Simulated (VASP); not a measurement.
# BSe (F-43m) in VASP: notebook

The runs below take BSe through single point, relaxation of cell and atoms, with PBE.

All numbers are computed with VASP 6.6.1; they aren't measurements. Logs are shortened: lines on timing, memory, paths and dates and some standing lists are left out, and cuts for length are marked.

## (1) The cell of the first run

It takes space group F-43m (No. 216, cubic). The conventional cell has a = 4.982 Å, b = 4.982 Å, c = 4.982 Å, α = 90.00°, β = 90.00°, γ = 90.00°. Within 2.9 Å of B (site symmetry -43m) lie 4 Se at 2.16 Å. Se (site symmetry -43m) has 4 B at 2.16 Å within 2.9 Å.

The cell was generated, and may not be a known phase.

## (2) Single point, PBE

File INCAR:

```
SYSTEM = BSe
PREC = Accurate
ENCUT = 500
EDIFF = 1E-6
ISMEAR = 0
SIGMA = 0.1
LREAL = .FALSE.
LASPH = .TRUE.
NELM = 120
ALGO = Normal
ISIF = 2
LWAVE = .FALSE.
LCHARG = .FALSE.
GGA = PE
NBANDS = 12
GGA_COMPAT = .FALSE.
```

File KPOINTS:

```
Automatic mesh
0
G
  20 20 20
  0 0 0
```

File POSCAR:

```
BSe
1.0
    0.0000000000      2.4909488039      2.4909488039
    2.4909488039      0.0000000000      2.4909488039
    2.4909488039      2.4909488039      0.0000000000
B Se
1 1
Direct
    0.0000000000      0.0000000000      0.0000000000
    0.2500000000      0.2500000000      0.2500000000
```

Potentials or basis: VASP PAW PBE potentials, release 64 (B, Se).

On the command line:

```bash
$ cat potpaw_PBE.64/B/POTCAR potpaw_PBE.64/Se/POTCAR > POTCAR
$ mpirun -np 1 vasp_std > vasp.out
```

OUTCAR:

```text
SYSTEM = BSe
   PREC = Accurate
   ENCUT = 500
   EDIFF = 1E-6
   ISMEAR = 0
   LREAL = .FALSE.
   LASPH = .TRUE.
   NELM = 120
   ISIF = 2
   GGA = PE

 ion  position               nearest neighbor table
   1  0.000  0.000  0.000-   2 2.16   2 2.16   2 2.16   2 2.16
   2  0.250  0.250  0.250-   1 2.16   1 2.16   1 2.16   1 2.16

  LATTYP: Found a face centered cubic cell.
 ALAT       =     4.9818976078

  Lattice vectors:

 A1 = (   0.0000000000,   2.4909488039,   2.4909488039)
 A2 = (   2.4909488039,   0.0000000000,   2.4909488039)
 A3 = (   2.4909488039,   2.4909488039,   0.0000000000)

Analysis of symmetry for initial positions (statically):
=====================================================================
 Subroutine PRICEL returns:
 Original cell was already a primitive cell.

 Routine SETGRP: Setting up the symmetry group for a
 face centered cubic supercell.

 Subroutine GETGRP returns: Found 24 space group operations
 (whereof 24 operations were pure point group operations)
 out of a pool of 48 trial point group operations.

The static configuration has the point symmetry T_d .

Analysis of symmetry for dynamics (positions and initial velocities):
=====================================================================
 Subroutine PRICEL returns:
 Original cell was already a primitive cell.

 Routine SETGRP: Setting up the symmetry group for a
 face centered cubic supercell.

 Subroutine GETGRP returns: Found 24 space group operations
 (whereof 24 operations were pure point group operations)
 out of a pool of 48 trial point group operations.

The dynamic configuration has the point symmetry T_d .

 Subroutine INISYM returns: Found 24 space group operations
 (whereof 24 operations are pure point group operations),
 and found     1 'primitive' translations

----------------------------------------------------------------------------------------

                                     Primitive cell

  volume of cell :      30.9118

  direct lattice vectors                    reciprocal lattice vectors
     0.000000000  2.490948804  2.490948804    -0.200726727  0.200726727  0.200726727
     2.490948804  0.000000000  2.490948804     0.200726727 -0.200726727  0.200726727
     2.490948804  2.490948804  0.000000000     0.200726727  0.200726727 -0.200726727

  length of vectors
     3.522733582  3.522733582  3.522733582     0.347668889  0.347668889  0.347668889

  position of ions in fractional coordinates (direct lattice)
     0.000000000  0.000000000  0.000000000
[... 88 lines left out ...]
   PSTRESS=    0.0 pullay stress
   NELECT =       9.0000    total number of electrons
   NUPDOWN=      -1.0000    fix difference up-down
   EMIN   =  10.00;   EMAX   =-10.00  energy-range for DOS
   EFERMI =   0.00;   METHOD = LEGACY
   ISMEAR =     0;   SIGMA  =   0.10  broadening in eV -4-tet -1-fermi 0-gaus
   EFERMI_NEDOS =   21; number of points for ismear=-14 and -15
   IALGO  =     38    algorithm
   IMIX   =      4    mixing-type and parameters
     AMIX     =   0.40;   BMIX     =  1.00
     AMIX_MAG =   1.60;   BMIX_MAG =  1.00
  volume/ion in A,a.u.               =      15.46       104.30
  Fermi-wavevector in a.u.,A,eV,Ry     =   1.085044  2.050437 16.018431  1.177321
  Thomas-Fermi vector in A             =   2.221149
   LORBIT       =      0    0 simple, 1 ext, 2 COOP (PROOUT), +10 PAW based schemes
   GGA     = PE    functional components
   LHFCALC =     F    Hartree Fock is set to
   AEXX    =    0.0000 exact exchange contribution
   IVDW    =     0    specifies the selected vdW correction
   LEPSILON=     F    determine dielectric tensor
   LRPA    =     F    only Hartree local field effects (RPA)
 non-spin polarized calculation
 Gauss-broadening in eV      SIGMA  =   0.10
  energy-cutoff  :      500.00
  volume of cell :       30.91
 maximum number of plane-waves:       817
 NGX is ok and might be reduce to    28

 number of electron       8.9999999 magnetization

 Free energy of the ion-electron system (eV)
  ---------------------------------------------------
  ext. energy  EPLUGINS =         0.00000000
  ---------------------------------------------------
  free energy    TOTEN  =        -8.35582299 eV

  energy without entropy =       -8.34617998  energy(sigma->0) =       -8.35100149

 E-fermi :   6.7303     XC(G=0): -10.2470

 val. band max:        6.7275764106   @ k =   0.3500   0.1500   0.0000
 cond. band min:       6.7316155463   @ k =   0.3500   0.2000   0.0500
 fundamental gap:      0.0040391357
 Fermi energy:         6.7303253006

 k-point     1 :       0.0000    0.0000    0.0000
  band No.  band energies     occupation
      1     -11.3416      2.00000
      2       3.2750      2.00000
      3       3.2750      2.00000
      4       3.2750      2.00000
      5       5.8929      2.00000
      6       7.0829      0.00000
      7       7.0829      0.00000
      8       7.0829      0.00000
      9      13.4088      0.00000
     10      16.7330      0.00000
     11      16.7330      0.00000
     12      18.6432      0.00000
[... 331 lines left out ...]
 k-point    24 :      -0.3500    0.0500    0.0000
  band No.  band energies     occupation
      1      -9.9108      2.00000
      2      -2.8772      2.00000
      3       1.7008      2.00000
      4       2.1080      2.00000
      5       5.9015      2.00000
      6       8.5189      0.00000
      7       8.6743      0.00000
      8      12.2609      0.00000
      9      15.2111      0.00000
     10      15.7486      0.00000
     11      16.8915      0.00000
     12      18.4519      0.00000

 [... further k-points ...]

------------------------ aborting loop because EDIFF is reached ----------------------------------------

  FORCE on cell =-STRESS in cart. coord.  units (eV):
  Direction    XX          YY          ZZ          XY          YZ          ZX
  --------------------------------------------------------------------------------------
  -------------------------------------------------------------------------------------
  Total        0.0291256      0.0291256      0.0291256      0.0000000      0.0000000     -0.0000000
  in kB        1.5095996      1.5095996      1.5095996      0.0000000      0.0000000     -0.0000000
  external PRESSURE =       1.5095996 kB  Pullay stress =       0.0000000 kB

 VOLUME and BASIS-vectors are now :
 -----------------------------------------------------------------------------
  energy-cutoff  :      500.00
  volume of cell :       30.91
      direct lattice vectors                 reciprocal lattice vectors
     0.000000000  2.490948804  2.490948804    -0.200726727  0.200726727  0.200726727
     2.490948804  0.000000000  2.490948804     0.200726727 -0.200726727  0.200726727
     2.490948804  2.490948804  0.000000000     0.200726727  0.200726727 -0.200726727

 POSITION                                       TOTAL-FORCE (eV/Angst)
 -----------------------------------------------------------------------------------
      0.00000      0.00000      0.00000         0.000000      0.000000     -0.000000
      1.24547      1.24547      1.24547        -0.000000     -0.000000      0.000000
 -----------------------------------------------------------------------------------
    total drift:                               -0.000000     -0.000000     -0.000000

  FREE ENERGIE OF THE ION-ELECTRON SYSTEM (eV)
  ---------------------------------------------------
  free  energy   TOTEN  =        -8.3558229944 eV

  energy  without entropy=       -8.3461799760  energy(sigma->0) =       -8.35100149
```

OSZICAR:

```text
N       E                     dE             d eps       ncg     rms          rms(c)
DAV:   1     0.219956061024E+02    0.21996E+02   -0.38944E+03  6144   0.603E+02
DAV:   2    -0.750408481066E+01   -0.29500E+02   -0.28420E+02  8192   0.113E+02
DAV:   3    -0.865035070709E+01   -0.11463E+01   -0.11374E+01  7616   0.210E+01
DAV:   4    -0.865451406968E+01   -0.41634E-02   -0.41628E-02  6752   0.148E+00
DAV:   5    -0.865452612416E+01   -0.12054E-04   -0.12055E-04  7544   0.816E-02    0.788E+00
DAV:   6    -0.837517844353E+01    0.27935E+00   -0.98662E-01  6288   0.370E+00    0.413E+00
DAV:   7    -0.835928530856E+01    0.15893E-01   -0.73143E-02  7240   0.148E+00    0.186E+00
DAV:   8    -0.835588182776E+01    0.34035E-02   -0.88376E-03  6784   0.517E-01    0.595E-02
DAV:   9    -0.835582482208E+01    0.57006E-04   -0.46096E-04  6696   0.123E-01    0.334E-02
DAV:  10    -0.835582268495E+01    0.21371E-05   -0.78424E-05  6812   0.465E-02    0.986E-03
DAV:  11    -0.835582299442E+01   -0.30947E-06   -0.36650E-06  7256   0.112E-02
   1 F= -.83558230E+01 E0= -.83510015E+01  d E =-.964302E-02
```

stdout:

```text
POSCAR found type information on POSCAR B Se
 POSCAR found :  2 types and       2 ions
 scaLAPACK will be used
 LDA part: xc-table for (Slater+PW92), standard interpolation
 POSCAR, INCAR and KPOINTS ok, starting setup
 FFT: planning ... GRIDC
 FFT: planning ... GRID_SOFT
 FFT: planning ... GRID
 WAVECAR not read
 entering main loop
```

It took 78 s on 1 thread of Intel Xeon 8259CL, shared host; peak memory 0.23 GiB.

Results:

- Free energy: -8.3558 eV
- Pressure: 0.2 GPa
- Band gap on the k mesh: zero (an odd number of electrons rules out a gap without spin polarisation)

Levels at points of the mesh, in eV from the Fermi level:
```csv
k point,band 1,band 2,band 3,band 4,band 5,band 6,band 7,band 8,band 9,band 10
"(0.00, 0.00, 0.00)",-18.07,-3.46,-3.46,-3.46,-0.84,0.35,0.35,0.35,6.68,10.00
"(0.50, 0.00, 0.00)",-16.23,-10.56,-4.85,-4.85,-1.17,1.89,1.89,6.29,9.57,10.48
"(0.50, 0.50, 0.00)",-15.49,-10.42,-6.59,-6.59,-1.05,-0.86,6.93,6.93,9.50,11.29
```

Caveat: an odd number of electrons without spin polarisation forces a metal; a magnetic or distorted state may lie lower.

## (3) Relaxation of cell and atoms, PBE

This run uses another cell than the first one, of 15.15 Å³/atom.

File INCAR:

```
  PREC = Accurate
  ENCUT = 500
  EDIFF = 1E-7
  ISMEAR = 0
  SIGMA = 0.1
  LREAL = F
  LASPH = T
  NELM = 120
  ALGO = Normal
  ISIF = 3
  LWAVE = F
  LCHARG = F
  GGA = PE
  IBRION = 2
  NSW = 100
  EDIFFG = -0.01
  GGA_COMPAT = F
  NELMIN = 4
```

File KPOINTS:

```
regular mesh
0
Gamma
  20 20 20
```

File POSCAR:

```
BSe
1.0
    0.0000000000      2.4743323765      2.4743323765
    2.4743323765      0.0000000000      2.4743323765
    2.4743323765      2.4743323765      0.0000000000
B Se
1 1
Direct
    0.0000000000      0.0000000000      0.0000000000
    0.2500000000      0.2500000000      0.2500000000
```

Potentials or basis: VASP PAW PBE potentials, release 64 (B, Se).

On the command line:

```bash
$ cat potpaw_PBE.64/B/POTCAR potpaw_PBE.64/Se/POTCAR > POTCAR
$ mpirun -np 1 vasp_std > vasp.out
```

It took 2.1 min on 1 thread of Intel Xeon 8259CL, shared host; peak memory 0.22 GiB.

It converged, with:

| Item | Value |
| --- | --- |
| Free energy | -8.3557 eV |
| Relaxed volume | 15.50 Å³/atom |
| Relaxed cell | a = 3.526 Å, b = 3.526 Å, c = 3.526 Å, α = 60.00°, β = 60.00°, γ = 60.00° |
| Space group after relaxing (to 0.1 Å) | F-43m (No. 216) |
| Energy gained by relaxing | 1.4 meV/atom |
| Ionic steps | 3 |
| Pressure after relaxing | 0.0 GPa |
| Band gap on the k mesh | zero (an odd number of electrons rules out a gap without spin polarisation) |

Step by step:
| step | energy change (eV) | largest force (eV/Å) | pressure (GPa) | volume (Å³) |
| --- | --- | --- | --- | --- |
| 1 | 0.0000 | 0.0000 | 1.34 | 30.30 |
| 2 | -0.0027 | 0.0000 | 0.23 | 30.86 |
| 3 | -0.0028 | 0.0000 | -0.01 | 30.99 |

Final structure:
```xyz
2
Lattice="0.0000 2.4931 2.4931 2.4931 0.0000 2.4931 2.4931 2.4931 0.0000" Properties=species:S:1:pos:R:3 pbc="T T T"
B     0.0000    0.0000    0.0000
Se    1.2465    1.2465    1.2465
```

Levels at points of the mesh, in eV from the Fermi level:
| k point | band 3 | band 4 | band 5 | band 6 | band 7 | band 8 |
| --- | --- | --- | --- | --- | --- | --- |
| (0.00, 0.00, 0.00) | -3.45 | -3.45 | -0.86 | 0.36 | 0.36 | 0.36 |
| (0.50, 0.00, 0.00) | -4.84 | -4.84 | -1.18 | 1.89 | 1.89 | 6.29 |
| (0.50, 0.50, 0.00) | -6.58 | -6.58 | -1.04 | -0.86 | 6.91 | 6.91 |

Caveat: an odd number of electrons without spin polarisation forces a metal; a magnetic or distorted state may lie lower.
